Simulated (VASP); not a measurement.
# Co (P6_3/mmc) in VASP: a series of runs

The runs below take Co through single point, with LDA.

Program: VASP 6.6.1. These are calculated values, not measurements. Logs are shortened: lines on timing, memory, paths and dates and some standing lists are left out, and cuts for length are marked.

## 1. The cell of the first run

It takes space group P6_3/mmc (No. 194, hexagonal). Conventional cell: a = 2.400 Å, b = 2.400 Å, c = 3.866 Å, α = 90.00°, β = 90.00°, γ = 120.00°. Co (site symmetry -6m2) has 12 Co at 2.38 to 2.40 Å within 3.1 Å.

## 2. Single point, LDA

Contents of INCAR:

```
PREC = Accurate
ENCUT = 600
EDIFF = 1E-6
ISMEAR = -1
SIGMA = 0.1
LREAL = F
LASPH = T
NELM = 120
ALGO = Normal
ISIF = 2
LWAVE = F
LCHARG = T
LELF = T
LVHAR = T
NBANDS = 16
GGA_COMPAT = F
```

Contents of KPOINTS:

```
regular mesh
0
Gamma
  22 22 12
```

Contents of POSCAR:

```
Co
1.0
    2.3995686430      0.0000000000      0.0000000000
   -1.1997843215      2.0780874030      0.0000000000
    0.0000000000      0.0000000000      3.8656883379
Co
2
Direct
    0.3333333333      0.6666666667      0.2500000000
    0.6666666667      0.3333333333      0.7500000000
```

Potentials or basis: VASP PAW LDA potentials, release 64 (Co).

Launch:

```bash
> cat potpaw_LDA.64/Co/POTCAR > POTCAR
> mpirun -np 1 vasp_std > vasp.out
```

OUTCAR:

```text
PREC = Accurate
   ENCUT = 600
   EDIFF = 1E-6
   ISMEAR = -1
   LREAL = F
   LASPH = T
   NELM = 120
   ISIF = 2

 ion  position               nearest neighbor table
   1  0.333  0.667  0.250-   2 2.38   2 2.38   2 2.38   2 2.38   2 2.38   2 2.38
   2  0.667  0.333  0.750-   1 2.38   1 2.38   1 2.38   1 2.38   1 2.38   1 2.38

  LATTYP: Found a hexagonal cell.
 ALAT       =     2.3995686430
 C/A-ratio  =     1.6109930213

  Lattice vectors:

 A1 = (   2.3995686430,   0.0000000000,   0.0000000000)
 A2 = (  -1.1997843215,   2.0780874030,   0.0000000000)
 A3 = (   0.0000000000,   0.0000000000,   3.8656883379)

Analysis of symmetry for initial positions (statically):
=====================================================================
 Subroutine PRICEL returns:
 Original cell was already a primitive cell.

 Routine SETGRP: Setting up the symmetry group for a
 hexagonal supercell.

 Subroutine GETGRP returns: Found 24 space group operations
 (whereof 12 operations were pure point group operations)
 out of a pool of 24 trial point group operations.

The static configuration has the point symmetry D_3d.
 The point group associated with its full space group is D_6h.

Analysis of symmetry for dynamics (positions and initial velocities):
=====================================================================
 Subroutine PRICEL returns:
 Original cell was already a primitive cell.

 Routine SETGRP: Setting up the symmetry group for a
 hexagonal supercell.

 Subroutine GETGRP returns: Found 24 space group operations
 (whereof 12 operations were pure point group operations)
 out of a pool of 24 trial point group operations.

The dynamic configuration has the point symmetry D_3d.
 The point group associated with its full space group is D_6h.

 Subroutine INISYM returns: Found 24 space group operations
 (whereof 12 operations are pure point group operations),
 and found     1 'primitive' translations

----------------------------------------------------------------------------------------

                                     Primitive cell

  volume of cell :      19.2763

  direct lattice vectors                    reciprocal lattice vectors
     2.399568643  0.000000000  0.000000000     0.416741568  0.240605857  0.000000000
    -1.199784321  2.078087403  0.000000000     0.000000000  0.481211713  0.000000000
     0.000000000  0.000000000  3.865688338     0.000000000  0.000000000  0.258686141

  length of vectors
     2.399568643  2.399568643  3.865688338     0.481211714  0.481211713  0.258686141

  position of ions in fractional coordinates (direct lattice)
     0.333333333  0.666666667  0.250000000
     0.666666667  0.333333333  0.750000000

  ion indices of the primitive-cell ions
   primitive index   ion index
                 1           1
                 2           2

----------------------------------------------------------------------------------------

 KPOINTS: regular mesh

Automatic generation of k-mesh.
 Grid dimensions read from file:
 generate k-points for:   22   22   12

 Generating k-lattice:

  Cartesian coordinates                     Fractional coordinates (reciprocal lattice)
     0.018942799  0.010936630  0.000000000     0.045454545  0.000000000  0.000000000
     0.000000000  0.021873260  0.000000000     0.000000000  0.045454545  0.000000000
     0.000000000  0.000000000  0.021557178     0.000000000  0.000000000  0.083333333

  Length of vectors
     0.021873260  0.021873260  0.021557178

  Shift w.r.t. Gamma in fractional coordinates (k-lattice)
     0.000000000  0.000000000  0.000000000

 Subroutine IBZKPT returns following result:
 ===========================================

 Found    364 irreducible k-points:

 Following reciprocal coordinates:
            Coordinates               Weight
  0.000000  0.000000  0.000000      1.000000
  0.045455  0.000000  0.000000      6.000000
  0.090909  0.000000  0.000000      6.000000
  0.136364  0.000000  0.000000      6.000000
  0.181818  0.000000  0.000000      6.000000
  0.227273  0.000000  0.000000      6.000000
[... 16 lines left out ...]
  0.090909  0.090909  0.000000      6.000000
  0.136364  0.090909  0.000000     12.000000
 [... further k-points ...]
   k-points           NKPTS =    364   k-points in BZ     NKDIM =    364   number of bands    NBANDS=     16
   number of dos      NEDOS =    301   number of ions     NIONS =      2
   total plane-waves  NPLWV =  12800
   dimension x,y,z NGX =    20 NGY =   20 NGZ =   32
   dimension x,y,z NGXF=    40 NGYF=   40 NGZF=   64
   ions per type =               2
   NGX,Y,Z   is equivalent  to a cutoff of  13.86, 13.86, 13.76 a.u.
   NGXF,Y,Z  is equivalent  to a cutoff of  27.71, 27.71, 27.52 a.u.
 SYSTEM =  unknown system
   PREC   = accura    normal or accurate (medium, high low for compatibility)
   ISTART =      0    job   : 0-new  1-cont  2-samecut
   ICHARG =      2    charge: 1-file 2-atom 10-const
   ISPIN  =      1    spin polarized calculation?
   LNONCOLLINEAR =      F non collinear calculations
   LSORBIT =      F    spin-orbit coupling
   LASPH  =      T    aspherical Exc in radial PAW
   ENCUT  =  600.0 eV  44.10 Ry    6.64 a.u.   4.79  4.79  7.72*2*pi/ulx,y,z
   NELM   =    120;   NELMIN=  2; NELMDL= -5     # of ELM steps
   EDIFF  = 0.1E-05   stopping-criterion for ELM
   LREAL  =      F    real-space projection
   EDIFFG = 0.1E-04   stopping-criterion for IOM
   NSW    =      0    number of steps for IOM
   IBRION =     -1    ionic relax: 0-MD 1-quasi-New 2-CG
   NFREE  =      0    steps in history (QN), initial steepest desc. (CG)
   ISIF   =      2    stress and relaxation
   ISYM   =      2    0-nonsym 1-usesym 2-fastsym
   POTIM  = 0.5000    time-step for ionic-motion
   TEBEG  =    0.0;   TEEND  =   0.0 temperature during run
   PSTRESS=    0.0 pullay stress
   NELECT =      18.0000    total number of electrons
   NUPDOWN=      -1.0000    fix difference up-down
   EMIN   =  10.00;   EMAX   =-10.00  energy-range for DOS
   EFERMI =   0.00;   METHOD = LEGACY
   ISMEAR =    -1;   SIGMA  =   0.10  broadening in eV -4-tet -1-fermi 0-gaus
   EFERMI_NEDOS =   21; number of points for ismear=-14 and -15
   IALGO  =     38    algorithm
   IMIX   =      4    mixing-type and parameters
     AMIX     =   0.40;   BMIX     =  1.00
     AMIX_MAG =   1.60;   BMIX_MAG =  1.00
  volume/ion in A,a.u.               =       9.64        65.04
  Fermi-wavevector in a.u.,A,eV,Ry     =   1.600139  3.023824 34.836969  2.560445
  Thomas-Fermi vector in A             =   2.697322
   LORBIT       =      0    0 simple, 1 ext, 2 COOP (PROOUT), +10 PAW based schemes
   GGA     = CA    functional components
   LHFCALC =     F    Hartree Fock is set to
   AEXX    =    0.0000 exact exchange contribution
   IVDW    =     0    specifies the selected vdW correction
   LEPSILON=     F    determine dielectric tensor
   LRPA    =     F    only Hartree local field effects (RPA)
 non-spin polarized calculation
  energy-cutoff  :      600.00
  volume of cell :       19.28
 maximum number of plane-waves:       662
 NGX is ok and might be reduce to    20

 number of electron      18.0000002 magnetization

 Free energy of the ion-electron system (eV)
  ---------------------------------------------------
  ext. energy  EPLUGINS =         0.00000000
  ---------------------------------------------------
  free energy    TOTEN  =       -16.16005269 eV

  energy without entropy =      -15.99743093  energy(sigma->0) =      -16.07874181

 E-fermi :  11.7690     XC(G=0): -14.4626

 val. band max:       11.7683582319   @ k =   0.3182   0.3182   0.2500
 cond. band min:      11.7693533417   @ k =   0.0000   0.0000   0.3333
 fundamental gap:      0.0009951098
 Fermi energy:        11.7690301589

 k-point     1 :       0.0000    0.0000    0.0000
  band No.  band energies     occupation
      1       2.1785      2.00000
      2       6.4184      2.00000
      3       9.6320      2.00000
      4       9.6572      2.00000
      5       9.6572      2.00000
      6      10.0689      2.00000
[... 8 lines left out ...]
     15      38.1659      0.00000
     16      38.5259      0.00000

 k-point     2 :       0.0455    0.0000    0.0000
  band No.  band energies     occupation
      1       2.2582      2.00000
      2       6.4709      2.00000
      3       9.4938      2.00000
      4       9.6994      2.00000
      5       9.7808      2.00000
      6      10.0458      2.00000
[... 8 lines left out ...]
     15      36.7724      0.00000
     16      37.4241      0.00000

 k-point     3 :       0.0909    0.0000    0.0000
  band No.  band energies     occupation
      1       2.4948      2.00000
      2       6.6214      2.00000
      3       9.3172      2.00000
      4       9.8242      2.00000
      5       9.9000      2.00000
      6      10.0022      2.00000
[... 8 lines left out ...]
     15      35.6472      0.00000
     16      35.9425      0.00000

 k-point     4 :       0.1364    0.0000    0.0000
  band No.  band energies     occupation
      1       2.8803      2.00000
      2       6.8471      2.00000
      3       9.1176      2.00000
      4       9.5970      2.00000
      5       9.8494      2.00000
      6      10.0252      2.00000
[... 8 lines left out ...]
     15      34.5035      0.00000
     16      35.0829      0.00000
[... 324 lines left out ...]
 k-point    22 :       0.4545    0.0455    0.0000
  band No.  band energies     occupation
      1       6.8716      2.00000
      2       6.9808      2.00000
      3       7.2520      2.00000
      4       9.2645      2.00000
      5       9.4281      2.00000
      6       9.6940      2.00000
[... 8 lines left out ...]
     15      26.1663      0.00000
     16      27.0766      0.00000

 k-point    23 :       0.0909    0.0909    0.0000
  band No.  band energies     occupation
      1       3.1070      2.00000
      2       6.9750      2.00000
      3       8.9984      2.00000
      4       9.3664      2.00000
      5       9.8363      2.00000
      6      10.0784      2.00000
[... 8 lines left out ...]
     15      31.7434      0.00000
     16      37.5217      0.00000

 k-point    24 :       0.1364    0.0909    0.0000
  band No.  band energies     occupation
      1       3.6185      2.00000
      2       7.2229      2.00000
      3       8.7921      2.00000
      4       8.9097      2.00000
      5       9.7465      2.00000
      6       9.9133      2.00000
[... 8 lines left out ...]
     15      30.4039      0.00000
     16      35.9691      0.00000

 [... further k-points ...]
[... 5 lines left out ...]
  --------------------------------------------------------------------------------------
  -------------------------------------------------------------------------------------
  Total       -0.1176775     -0.1176775     -0.1301856      0.0000000     -0.0000000     -0.0000000
  in kB       -9.7809347     -9.7809347    -10.8205559      0.0000000     -0.0000000     -0.0000000
  external PRESSURE =     -10.1274751 kB  Pullay stress =       0.0000000 kB

 VOLUME and BASIS-vectors are now :
 -----------------------------------------------------------------------------
  energy-cutoff  :      600.00
  volume of cell :       19.28
      direct lattice vectors                 reciprocal lattice vectors
     2.399568643  0.000000000  0.000000000     0.416741568  0.240605857  0.000000000
    -1.199784321  2.078087403  0.000000000     0.000000000  0.481211713  0.000000000
     0.000000000  0.000000000  3.865688338     0.000000000  0.000000000  0.258686141

 POSITION                                       TOTAL-FORCE (eV/Angst)
 -----------------------------------------------------------------------------------
     -0.00000      1.38539      0.96642        -0.000000      0.000000      0.000000
      1.19978      0.69270      2.89927         0.000000     -0.000000      0.000000
 -----------------------------------------------------------------------------------
    total drift:                                0.000000     -0.000000     -0.000000

  FREE ENERGIE OF THE ION-ELECTRON SYSTEM (eV)
  ---------------------------------------------------
  free  energy   TOTEN  =       -16.1600526949 eV

  energy  without entropy=      -15.9974309344  energy(sigma->0) =      -16.07874181
```

Wall time 95 s (1 thread of Intel Xeon 8481C, shared host); peak memory 0.22 GiB.

Results:

```yaml
Free_energy: -16.1601 eV
Pressure: -1.0 GPa
Band_gap_on_the_k_mesh: zero (bands 9 and 10 overlap by 1.75 eV)
```

Caveat: the run has no spin polarisation.

## 3. Single point, LDA

Contents of INCAR:

```
PREC = Accurate ; ENCUT = 600
EDIFF = 1E-6 ; ISMEAR = 1
SIGMA = 1.0 ; LREAL = F
LASPH = T ; NELM = 120
ALGO = Normal ; ISIF = 2
LWAVE = F ; LCHARG = F
GGA = CA ; NBANDS = 16
GGA_COMPAT = F
```

Contents of KPOINTS:

```
regular mesh
0
Gamma
  15 15 8
```

POSCAR is that of step 2.

Potentials or basis: VASP PAW LDA potentials, release 64 (Co).

Launch:

```bash
> cat potpaw_LDA.64/Co/POTCAR > POTCAR
> mpirun -np 1 vasp_std > vasp.out
```

Wall time 25 s (1 thread of Intel Xeon 8481C, shared host); peak memory 0.16 GiB.

It converged, with:

```
Free energy            : -16.2274 eV
Pressure               : -0.3 GPa
Band gap on the k mesh : zero (bands 9 and 10 overlap by 1.74 eV)
```

Stress tensor (GPa, compression positive):
```
 0.18  0.00  0.00
 0.00  0.18  0.00
 0.00  0.00 -1.29
```

Levels at points of the mesh, in eV from the Fermi level:
| k point | band 4 | band 5 | band 6 | band 7 | band 8 | band 9 | band 10 | band 11 | band 12 | band 13 |
| --- | --- | --- | --- | --- | --- | --- | --- | --- | --- | --- |
| (0.00, 0.00, 0.00) | -2.04 | -2.04 | -1.63 | -1.63 | -1.20 | -1.20 | 0.01 | 0.20 | 0.20 | 8.02 |
| (0.00, 0.00, 0.50) | -2.54 | -2.12 | -2.12 | -2.12 | -2.12 | -0.18 | -0.18 | -0.18 | -0.18 | 16.79 |

Caveat: so wide a smearing shifts energies and pressures; the run has no spin polarisation. Spin polarisation is off, so any magnetic state and its effect on volume and gap are missing.

## 4. Single point, LDA, collinear spin, ferromagnetic start

This run uses another cell than the first one, of 10.01 Å³/atom.

Contents of INCAR:

```
PREC = Accurate
ENCUT = 690
EDIFF = 1E-6
ISMEAR = -1
SIGMA = 0.05
LREAL = F
LASPH = T
NELM = 200
ALGO = Normal
ISIF = 2
LWAVE = F
LCHARG = T
ISPIN = 2
MAGMOM = 1.558 1.558
LORBIT = 11
LMAXMIX = 4
GGA = CA
LELF = T
LVHAR = T
NBANDS = 28
GGA_COMPAT = F
```

Contents of KPOINTS:

```
Automatic mesh
0
Gamma
  15 15 8
```

Contents of POSCAR:

```
Co
1.0
    2.4273810165      0.0000000000      0.0000000000
   -1.2136905082      2.1021736250      0.0000000000
    0.0000000000      0.0000000000      3.9230481332
Co
2
Direct
    0.3333333333      0.6666666667      0.2500000000
    0.6666666667      0.3333333333      0.7500000000
```

Potentials or basis: VASP PAW LDA potentials, release 64 (Co_sv).

Launch:

```bash
> cat potpaw_LDA.64/Co_sv/POTCAR > POTCAR
> mpirun -np 1 vasp_std > vasp.out
```

Wall time 5.1 min (1 thread of AMD EPYC 7R43 (Zen 3), shared host); peak memory 0.22 GiB.

The run converged. Its results:

```yaml
Free_energy: -16.3607 eV
Pressure: -1.3 GPa
Net_moment: 2.99 μB per cell
Site_moments: Co +1.52 μB
Valence_electrons_inside_the_program's_atomic_spheres: Co 15.14
```

Stress tensor (GPa, compression positive):
```
-0.97  0.00  0.00
 0.00 -0.97  0.00
 0.00  0.00 -1.90
```

Levels at points of the mesh, in eV from the Fermi level:
Spin up:
```csv
k point,band 16,band 17,band 18,band 19,band 20,band 21
"(0.00, 0.00, 0.00)",-1.78,-1.78,-0.50,-0.50,-0.16,7.18
"(0.00, 0.00, 0.50)",-2.63,-0.86,-0.86,-0.86,-0.86,15.94
```
Spin down:
```tsv
k point	band 12	band 13	band 14	band 15	band 16	band 17	band 18	band 19
(0.00, 0.00, 0.00)	-1.18	-1.18	-0.77	-0.77	-0.30	-0.30	0.01	1.08
(0.00, 0.00, 0.50)	-1.78	-1.26	-1.26	-1.26	-1.26	0.70	0.70	0.70
```

## 5. The runs side by side

| potentials or basis | spin | cell | k mesh | cutoff (eV) | smearing | gap on the mesh (eV) | pressure (GPa) |
| --- | --- | --- | --- | --- | --- | --- | --- |
| VASP PAW LDA potentials, release 64 (Co) | off | a = 2.400, b = 2.400, c = 3.866 Å, angles 90.0, 90.0, 120.0°, 2 atoms | 22 × 22 × 12 | 600 | fermi-dirac 0.1 eV | none | -1.0 |
| VASP PAW LDA potentials, release 64 (Co) | off | a = 2.400, b = 2.400, c = 3.866 Å, angles 90.0, 90.0, 120.0°, 2 atoms | 15 × 15 × 8 | 600 | methfessel-paxton 1 eV | none | -0.3 |
| VASP PAW LDA potentials, release 64 (Co_sv) | collinear, ferromagnetic start | a = 2.427, b = 2.427, c = 3.923 Å, angles 90.0, 90.0, 120.0°, 2 atoms | 15 × 15 × 8 | 690 | fermi-dirac 0.05 eV | none | -1.3 |

Alike in all rows: task single point; level LDA.

Caveats: so wide a smearing shifts energies and pressures (at least some runs).

Absolute energies hang on the potentials; compare differences alone.
